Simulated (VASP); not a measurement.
# B9HN9 in VASP: further runs

B9HN9 is run at these levels: PBEsol; tasks: single point.

All numbers are computed with VASP 6.6.1; they aren't measurements. Logs are shortened: lines on timing, memory, paths and dates and some standing lists are left out, and cuts for length are marked.

### 1 The cell of the first run

The cell holds a slab with vacuum, 19 atoms: a = 7.530 Å, b = 7.530 Å, c = 12.000 Å, α = 90.00°, β = 90.00°, γ = 120.00°.

### 2 Single point, PBEsol, collinear spin, ferromagnetic start

INCAR reads:

```
PREC = Accurate
ENCUT = 520
EDIFF = 1E-6
ISMEAR = -1
SIGMA = 0.05
LREAL = Auto
LASPH = T
NELM = 150
ALGO = Normal
ISIF = 2
LWAVE = F
LCHARG = F
ISPIN = 2
MAGMOM = 0 0 0 0 0 0 0 0 0 0 0 0 0 0 0 0 0 0 1
LORBIT = 11
GGA = PS
NBANDS = 56
```

KPOINTS reads:

```
Automatic mesh
0
Gamma
  2 2 1
```

POSCAR reads:

```
B9HN9
1.0
    7.5300000000      0.0000000000      0.0000000000
   -3.7650000000      6.5211710000      0.0000000000
    0.0000000000      0.0000000000     12.0000000000
B N H
9 9 1
Direct
    0.0178503362      0.0032969539      0.1061750000
    0.0104532026      0.3358599245      0.0693166667
   -0.0141570542      0.6562011639      0.0839916667
    0.3118201127     -0.0242747813      0.0945916667
    0.3367813265      0.3319955879      0.0672500000
    0.3287492216      0.6754001697      0.0918416667
    0.6645367522      0.0097375149      0.0837083333
    0.6507356637      0.3261990830      0.0633083333
    0.6689969547      0.6726552639      0.0697416667
    0.2257061830      0.1057018747      0.0901250000
    0.2412904626      0.4410404205      0.0809416667
    0.1903801067      0.7636818602      0.0818583333
    0.5519394096      0.1062692575      0.0681500000
    0.5628670154      0.4528787851      0.0692750000
    0.5461773995      0.7843069903      0.0881000000
    0.9072114488      0.1139979307      0.0803916667
    0.8926060203      0.4460088533      0.0719916667
    0.8865070949      0.7849663810      0.1003500000
    0.1158019019      0.0137551983      0.2367083333
```

Potentials or basis: VASP PAW PBE potentials, release 64 (B, N, H).

Launch:

```console
> cat potpaw_PBE.64/B/POTCAR potpaw_PBE.64/N/POTCAR potpaw_PBE.64/H/POTCAR > POTCAR
> mpirun -np 1 vasp_std > vasp.out
```

OUTCAR:

```text
PREC = Accurate
   ENCUT = 520
   EDIFF = 1E-6
   ISMEAR = -1
   LREAL = Auto
   LASPH = T
   NELM = 150
   ISIF = 2
   ISPIN = 2
   LORBIT = 11
   GGA = PS

 ion  position               nearest neighbor table
   1  0.018  0.003  0.106-  10 1.37  18 1.44  16 1.48
   2  0.010  0.336  0.069-  16 1.45  17 1.49  11 1.51
   3  0.986  0.656  0.084-  12 1.33  17 1.38  18 1.50
   4  0.312  0.976  0.095-  12 1.40  10 1.42  13 1.60
   5  0.337  0.332  0.067-  11 1.34  14 1.48  10 1.50
   6  0.329  0.675  0.092-  15 1.42  12 1.49  11 1.55
[... 10 lines left out ...]
  17  0.893  0.446  0.072-   3 1.38   2 1.49   8 1.58
  18  0.887  0.785  0.100-   1 1.44   9 1.47   3 1.50
  19  0.116  0.014  0.237-

  LATTYP: Found a hexagonal cell.
 ALAT       =     7.5300000000
 C/A-ratio  =     1.5936254980

  Lattice vectors:

 A1 = (   7.5300000000,   0.0000000000,   0.0000000000)
 A2 = (  -3.7650000000,   6.5211710000,   0.0000000000)
 A3 = (   0.0000000000,   0.0000000000,  12.0000000000)

Analysis of symmetry for initial positions (statically):
=====================================================================
 Subroutine PRICEL returns:
 Original cell was already a primitive cell.

 Routine SETGRP: Setting up the symmetry group for a
 hexagonal supercell.

 Subroutine GETGRP returns: Found  1 space group operations
 (whereof  1 operations were pure point group operations)
 out of a pool of 24 trial point group operations.

The static configuration has the point symmetry C_1 .

Analysis of symmetry for dynamics (positions and initial velocities):
=====================================================================
 Subroutine PRICEL returns:
 Original cell was already a primitive cell.

 Routine SETGRP: Setting up the symmetry group for a
 hexagonal supercell.

 Subroutine GETGRP returns: Found  1 space group operations
 (whereof  1 operations were pure point group operations)
 out of a pool of 24 trial point group operations.

The dynamic configuration has the point symmetry C_1 .

Analysis of structural, dynamic, and magnetic symmetry:
=====================================================================
 Subroutine PRICEL returns:
 Original cell was already a primitive cell.

 Routine SETGRP: Setting up the symmetry group for a
 hexagonal supercell.

 Subroutine GETGRP returns: Found  1 space group operations
 (whereof  1 operations were pure point group operations)
 out of a pool of 24 trial point group operations.

The overall configuration has the point symmetry C_1 .

 Subroutine INISYM returns: Found  1 space group operations
 (whereof  1 operations are pure point group operations),
 and found     1 'primitive' translations

----------------------------------------------------------------------------------------

                                     Primitive cell

  volume of cell :     589.2530

  direct lattice vectors                    reciprocal lattice vectors
     7.530000000  0.000000000  0.000000000     0.132802125  0.076673346  0.000000000
    -3.765000000  6.521171000  0.000000000     0.000000000  0.153346692  0.000000000
     0.000000000  0.000000000 12.000000000     0.000000000  0.000000000  0.083333333

  length of vectors
     7.530000000  7.529999748 12.000000000     0.153346687  0.153346692  0.083333333

  position of ions in fractional coordinates (direct lattice)
     0.017850336  0.003296954  0.106175000
     0.010453203  0.335859924  0.069316667
     0.985842946  0.656201164  0.083991667
     0.311820113  0.975725219  0.094591667
     0.336781327  0.331995588  0.067250000
     0.328749222  0.675400170  0.091841667
[... 11 lines left out ...]
     0.886507095  0.784966381  0.100350000
     0.115801902  0.013755198  0.236708333

  ion indices of the primitive-cell ions
   primitive index   ion index
                 1           1
                 2           2
                 3           3
[... 45 lines left out ...]
  0.000000  0.000000  0.000000      1.000000
  0.500000  0.000000  0.000000      1.000000
  0.000000  0.500000  0.000000      1.000000
[... 41 lines left out ...]
  ---------------------------------------------------
  free energy    TOTEN  =      -161.42459514 eV

  energy without entropy =     -161.42459513  energy(sigma->0) =     -161.42459513

 E-fermi :  -2.2821     XC(G=0):  -3.6270

 val. band max:       -3.2055615640   @ k =   0.5000   0.0000   0.0000
 cond. band min:      -1.3826818032   @ k =   0.0000   0.0000   0.0000
 fundamental gap:      1.8228797608
 Fermi energy:        -2.2820670222

 spin component 1

 k-point     1 :       0.0000    0.0000    0.0000
  band No.  band energies     occupation
      1     -21.4562      1.00000
      2     -19.9727      1.00000
      3     -19.8054      1.00000
      4     -19.3487      1.00000
      5     -19.1629      1.00000
      6     -18.9882      1.00000
[... 193 lines left out ...]
     47       3.4883      0.00000
     48       3.6672      0.00000
 Fermi energy:        -2.2820670222

 spin component 2

 k-point     1 :       0.0000    0.0000    0.0000
  band No.  band energies     occupation
      1     -21.4053      1.00000
      2     -19.9640      1.00000
      3     -19.6734      1.00000
      4     -19.3395      1.00000
      5     -19.1455      1.00000
      6     -18.9578      1.00000
[... 193 lines left out ...]
     47       3.5792      0.00000
     48       3.8232      0.00000
 [bands above 48 left out]

------------------------ aborting loop because EDIFF is reached ----------------------------------------

  FORCE on cell =-STRESS in cart. coord.  units (eV):
  Direction    XX          YY          ZZ          XY          YZ          ZX
  --------------------------------------------------------------------------------------
  -------------------------------------------------------------------------------------
  Total        0.8276499      0.5330107     -1.8079628      0.4254680     -0.1749251     -1.6018665
  in kB        2.2503779      1.4492547     -4.9158460      1.1568464     -0.4756207     -4.3554706
  external PRESSURE =      -0.4054045 kB  Pullay stress =       0.0000000 kB

 VOLUME and BASIS-vectors are now :
 -----------------------------------------------------------------------------
  energy-cutoff  :      520.00
  volume of cell :      589.25
      direct lattice vectors                 reciprocal lattice vectors
     7.530000000  0.000000000  0.000000000     0.132802125  0.076673346  0.000000000
    -3.765000000  6.521171000  0.000000000     0.000000000  0.153346692  0.000000000
     0.000000000  0.000000000 12.000000000     0.000000000  0.000000000  0.083333333

 POSITION                                       TOTAL-FORCE (eV/Angst)
 -----------------------------------------------------------------------------------
      0.12200      0.02150      1.27410        -4.775533     -0.682862     -0.654796
     -1.18580      2.19020      0.83180         0.495727     -0.468641      1.430414
      4.95280      4.27920      1.00790        -4.090046      0.284105      0.571872
     -1.32560      6.36287      1.13510         2.166785      3.520342     -2.626569
      1.28600      2.16500      0.80700         2.814547     -0.895796      1.724386
     -0.06740      4.40440      1.10210         0.815907     -2.854600     -1.762083
[... 11 lines left out ...]
      3.72000      5.11890      1.20420         0.620385     -3.064366     -1.520384
      0.82020      0.08970      2.84050        -0.490889     -0.046178      0.361217
 -----------------------------------------------------------------------------------
    total drift:                                0.000581      0.001916      0.001389

  FREE ENERGIE OF THE ION-ELECTRON SYSTEM (eV)
  ---------------------------------------------------
  free  energy   TOTEN  =      -161.4245951407 eV

  energy  without entropy=     -161.4245951266  energy(sigma->0) =     -161.42459513

 total charge

# of ion       s       p       d       tot
------------------------------------------
    1        0.755   1.502   0.000   2.257
    2        0.714   1.334   0.000   2.048
    3        0.785   1.567   0.000   2.352
    4        0.736   1.390   0.000   2.127
    5        0.748   1.463   0.000   2.211
    6        0.714   1.331   0.000   2.045
[... 11 lines left out ...]
   18        1.219   2.743   0.000   3.963
   19        0.412   0.006   0.000   0.418
--------------------------------------------------
tot         18.044  37.523   0.000  55.567

 magnetization (x)

# of ion       s       p       d       tot
------------------------------------------
    1       -0.003  -0.013   0.000  -0.016
    2       -0.000  -0.001   0.000  -0.002
    3       -0.000  -0.001   0.000  -0.001
    4       -0.000   0.000   0.000   0.000
    5        0.000   0.007   0.000   0.007
    6       -0.000   0.000   0.000   0.000
[... 11 lines left out ...]
   18        0.006   0.029   0.000   0.035
   19        0.289   0.000   0.000   0.289
--------------------------------------------------
tot          0.307   0.179   0.000   0.486
```

Wall time 5.4 min (1 thread of Intel Xeon 6975P-C (Granite Rapids), shared host); peak memory 0.89 GiB.

Results:

```
Free energy                                           : -161.4246 eV
Largest force                                         : 7.421 eV/Å
Band gap on the k mesh                                : 1.82 eV, indirect (least direct gap 1.87 eV)
Net moment                                            : 1.00 μB per cell
Site moments                                          : B -0.02, -0.00, +0.00, +0.01; N +0.13, +0.01, +0.00, +0.04; H +0.29 μB
Valence electrons inside the program's atomic spheres : B 2.26, 2.05, 2.35, 2.13, 2.21, 2.04, 2.10; N 4.04, 3.98, 4.09, 4.02, 3.95, 3.90, 3.96; H 0.42
```

Forces on the atoms (eV/Å):
```
B   -4.776 -0.683 -0.655
B    0.496 -0.469  1.430
B   -4.090  0.284  0.572
B    2.167  3.520 -2.627
B    2.815 -0.896  1.724
B    0.816 -2.855 -1.762
B    4.287 -1.212 -0.504
B    3.770  1.304  1.024
B   -1.176  1.682  3.013
N    2.368  2.491 -0.871
N   -6.496  3.059 -0.348
N    7.036  1.829  1.491
N   -3.318 -0.169  1.123
N   -1.050 -1.484 -1.428
N    1.882  0.277 -0.396
N   -3.428  0.098  0.331
N   -1.431 -3.666 -0.958
N    0.620 -3.064 -1.520
H   -0.491 -0.046  0.361
```

Caveat: the k points lie up to 0.48 Å⁻¹ apart; the PAW data sets were made with another functional, which shifts forces and pressure a little.

### 3 Single point, PBEsol, collinear spin, ferromagnetic start

INCAR reads:

```
SYSTEM = B9HN9
ALGO = Normal ; EDIFF = 1E-6
ENCUT = 520 ; GGA = PS
ISIF = 2 ; ISMEAR = -1
ISPIN = 2 ; LASPH = .True.
LCHARG = .False. ; LORBIT = 11
LREAL = Auto ; LWAVE = .False.
MAGMOM = 0 0 0 0 0 0 0 0 0 0 0 0 0 0 0 0 0 0 1 ; NBANDS = 56
NELM = 150 ; PREC = Accurate
SIGMA = 0.05
```

KPOINTS reads:

```
k-points
0
Gamma
  2 2 1
  0 0 0
```

POSCAR reads:

```
B9HN9
1.0
    7.5300000000      0.0000000000      0.0000000000
   -3.7650000000      6.5211710000      0.0000000000
    0.0000000000      0.0000000000     12.0000000000
B N H
9 9 1
Direct
    0.0040643928     -0.0065325691      0.1115583333
    0.0086519402      0.3379147702      0.0775000000
   -0.0217253793      0.6572132520      0.0835833333
    0.3172211796     -0.0143225810      0.0895666667
    0.3506912534      0.3345564777      0.0694666667
    0.3247887681      0.6674261417      0.0910250000
    0.6747068979      0.0085107414      0.0734583333
    0.6672506854      0.3332530308      0.0592750000
    0.6687339949      0.6742807388      0.0781250000
    0.2261231010      0.1170801992      0.0931916667
    0.2373544285      0.4452267852      0.0772583333
    0.2052358395      0.7727293150      0.0741333333
    0.5430107424      0.1068979789      0.0722750000
    0.5610527175      0.4486924204      0.0661750000
    0.5490309649      0.7880486495      0.0914750000
    0.9024986141      0.1087688085      0.0701583333
    0.8939326637      0.4353819276      0.0773166667
    0.8745911933      0.7698463972      0.1067666667
    0.0814296893      0.0442405206      0.2316750000
```

Potentials or basis: VASP PAW PBE potentials, release 64 (B, N, H).

Launch:

```console
> cat potpaw_PBE.64/B/POTCAR potpaw_PBE.64/N/POTCAR potpaw_PBE.64/H/POTCAR > POTCAR
> mpirun -np 1 vasp_std > vasp.out
```

Run time: 5.9 min. Hardware: 1 thread of Intel Xeon 6975P-C (Granite Rapids), shared host; peak memory 0.89 GiB.

It converged, with:

```
Free energy                                           : -162.9035 eV
Largest force                                         : 4.396 eV/Å
Band gap on the k mesh                                : 1.06 eV, indirect (least direct gap 1.16 eV)
Net moment                                            : 1.00 μB per cell
Site moments                                          : B -0.00, +0.00, +0.01; N +0.17, +0.02, +0.01, +0.04, +0.00; H +0.23 μB
Valence electrons inside the program's atomic spheres : B 2.10, 2.14, 2.12, 2.17, 2.23, 2.08, 2.05, 2.07; N 3.96, 3.95, 3.99, 3.92, 4.03, 3.94, 3.91, 4.00; H 0.45
```

Forces in eV/Å, atoms in the order of the input:
```
B   -1.823  2.155 -0.553
B    3.237 -2.431 -0.679
B    2.545  0.101  0.449
B    1.399  3.010 -1.555
B   -3.726 -0.342  1.486
B    1.200 -0.004 -2.032
B   -0.968 -0.430  0.784
B    0.570 -1.472  2.255
B   -3.294 -0.826  1.440
N    1.680 -1.698 -0.427
N   -2.437  0.568  0.560
N    0.149 -1.553  1.746
N    1.961  0.784 -0.445
N    2.158  1.335 -1.143
N    2.130 -1.181 -0.758
N   -2.359  0.470  1.177
N   -4.058  1.435 -0.891
N    2.249  0.274 -1.046
H   -0.613 -0.195 -0.370
```

Levels at points of the mesh, in eV from the valence-band top:
Spin up:
| k point | band 33 | band 34 | band 35 | band 36 | band 37 | band 38 | band 39 | band 40 | band 41 | band 42 |
| --- | --- | --- | --- | --- | --- | --- | --- | --- | --- | --- |
| (0.00, 0.00, 0.00) | -1.66 | -1.55 | -0.60 | -0.52 | -0.16 | 3.91 | 4.23 | 4.43 | 5.29 | 5.71 |
| (0.50, 0.00, 0.00) | -1.74 | -1.54 | -1.32 | -1.23 | -0.04 | 4.05 | 4.24 | 4.60 | 4.79 | 5.07 |
| (0.00, 0.50, 0.00) | -1.75 | -1.65 | -1.38 | -1.05 | 0.00 | 4.07 | 4.40 | 4.49 | 4.81 | 4.99 |
| (0.50, 0.50, 0.00) | -1.79 | -1.48 | -1.27 | -1.15 | -0.07 | 3.87 | 4.41 | 4.71 | 4.75 | 4.90 |
Spin down:
| k point | band 33 | band 34 | band 35 | band 36 | band 37 | band 38 | band 39 | band 40 |
| --- | --- | --- | --- | --- | --- | --- | --- | --- |
| (0.00, 0.00, 0.00) | -1.62 | -1.51 | -0.45 | -0.39 | 1.06 | 3.94 | 4.32 | 4.56 |
| (0.50, 0.00, 0.00) | -1.64 | -1.48 | -1.23 | -1.06 | 1.12 | 4.10 | 4.30 | 4.67 |
| (0.00, 0.50, 0.00) | -1.66 | -1.55 | -1.29 | -0.95 | 1.19 | 4.12 | 4.43 | 4.55 |
| (0.50, 0.50, 0.00) | -1.70 | -1.42 | -1.13 | -1.11 | 1.16 | 3.90 | 4.48 | 4.75 |

Caveat: the k points lie up to 0.48 Å⁻¹ apart; the PAW data sets were made with another functional, which shifts forces and pressure a little.

### 4 Single point, PBEsol, collinear spin, ferromagnetic start

INCAR reads:

```
PREC = Accurate
ENCUT = 520
EDIFF = 1E-6
ISMEAR = -1
SIGMA = 0.05
LREAL = Auto
LASPH = True
NELM = 150
ALGO = Normal
ISIF = 2
LWAVE = False
LCHARG = True
ISPIN = 2
MAGMOM = 0 0 0 0 0 0 0 0 0 0 0 0 0 0 0 0 0 0 1
LORBIT = 11
GGA = PS
LELF = True
LVHAR = True
NBANDS = 56
```

KPOINTS reads:

```
Automatic mesh
0
Gamma
  2 2 1
```

POSCAR reads:

```
B9HN9
1.0
    7.5300000000      0.0000000000      0.0000000000
   -3.7650000000      6.5211710000      0.0000000000
    0.0000000000      0.0000000000     12.0000000000
B N H
9 9 1
Direct
   -0.0139305506     -0.0058425090      0.1148000000
    0.0127814064      0.3277938886      0.0832666667
   -0.0188451851      0.6583786869      0.0846250000
    0.3357938604      0.0099675350      0.0799666667
    0.3490131793      0.3354765578      0.0760083333
    0.3268023952      0.6609089073      0.0840250000
    0.6787366995      0.0037416593      0.0663083333
    0.6811609362      0.3325476360      0.0622250000
    0.6540186344      0.6718885304      0.0907000000
    0.2303199143      0.1219412894      0.0948000000
    0.2248309433      0.4514679955      0.0751083333
    0.2198270582      0.7764403050      0.0711500000
    0.5436574826      0.1112990290      0.0751000000
    0.5670712587      0.4488304324      0.0606666667
    0.5565721791      0.7869292187      0.0928083333
    0.8907692469      0.1063459308      0.0633583333
    0.8853040732      0.4297847733      0.0802500000
    0.8708177530      0.7565359044      0.1100666667
    0.0121544806      0.0594218431      0.2178500000
```

Launch:

```console
> cat potpaw_PBE.64/B/POTCAR potpaw_PBE.64/N/POTCAR potpaw_PBE.64/H/POTCAR > POTCAR
> mpirun -np 1 vasp_std > vasp.out
```

It took 6.3 min on 1 thread of Intel Xeon 6975P-C (Granite Rapids), shared host; peak memory 0.88 GiB.

The run converged. Its results:

```
Free energy                                           : -162.3460 eV
Largest force                                         : 6.581 eV/Å
Band gap on the k mesh                                : 0.41 eV, indirect (least direct gap 0.49 eV)
Net moment                                            : 0.99 μB per cell
Site moments                                          : B +0.02, -0.00, +0.00; N +0.15, +0.02, +0.05, +0.03, +0.10, +0.01, +0.07; H +0.17 μB
Valence electrons inside the program's atomic spheres : B 2.00, 2.15, 2.06, 2.23, 2.12, 2.19, 2.11, 2.22, 2.18; N 3.94, 4.03, 3.88, 3.98, 4.00, 4.01, 3.97; H 0.53
```

Forces in eV/Å, atoms in the order of the input:
```
B    2.256  0.437 -0.595
B   -3.318  0.160 -1.954
B    3.959 -0.470  0.066
B   -1.340 -3.459  0.286
B   -1.885  1.309 -0.125
B   -0.489  4.207 -0.812
B   -4.848 -0.528  1.683
B   -4.721 -1.453  1.308
B    3.362 -2.792 -0.683
N   -1.294 -2.059 -0.269
N    3.359 -3.149  0.989
N   -2.269  0.260  1.211
N    6.221  1.266 -1.732
N   -1.222  0.397  0.508
N   -1.367 -0.759 -0.736
N    1.230  0.777  1.005
N    3.089  2.621  0.099
N   -0.701  3.626 -0.399
H   -0.023 -0.391  0.149
```

Levels at points of the mesh, in eV from the valence-band top:
Spin up:
```tsv
k point	band 33	band 34	band 35	band 36	band 37	band 38	band 39	band 40	band 41	band 42
(0.00, 0.00, 0.00)	-1.43	-1.04	-0.42	-0.24	-0.22	4.21	4.80	5.10	5.81	6.11
(0.50, 0.00, 0.00)	-1.48	-1.26	-0.96	-0.78	-0.06	4.21	4.82	5.08	5.34	5.56
(0.00, 0.50, 0.00)	-1.49	-1.12	-1.01	-0.86	-0.07	4.35	4.86	4.97	5.35	5.54
(0.50, 0.50, 0.00)	-1.59	-1.35	-1.06	-0.94	0.00	4.50	4.70	5.20	5.35	5.46
```
Spin down:
```
           k point  band 32  band 33  band 34  band 35  band 36  band 37  band 38  band 39  band 40  band 41
(0.00, 0.00, 0.00)    -2.02    -1.36    -0.98    -0.17    -0.08     0.41     4.23     4.85     5.19     5.89
(0.50, 0.00, 0.00)    -1.46    -1.35    -1.11    -0.84    -0.66     0.56     4.25     4.84     5.14     5.38
(0.00, 0.50, 0.00)    -1.72    -1.36    -0.97    -0.87    -0.76     0.60     4.38     4.91     5.00     5.40
(0.50, 0.50, 0.00)    -1.50    -1.35    -1.13    -0.98    -0.82     0.60     4.55     4.73     5.24     5.39
```

Caveat: the k points lie up to 0.48 Å⁻¹ apart; the PAW data sets were made with another functional, which shifts forces and pressure a little.
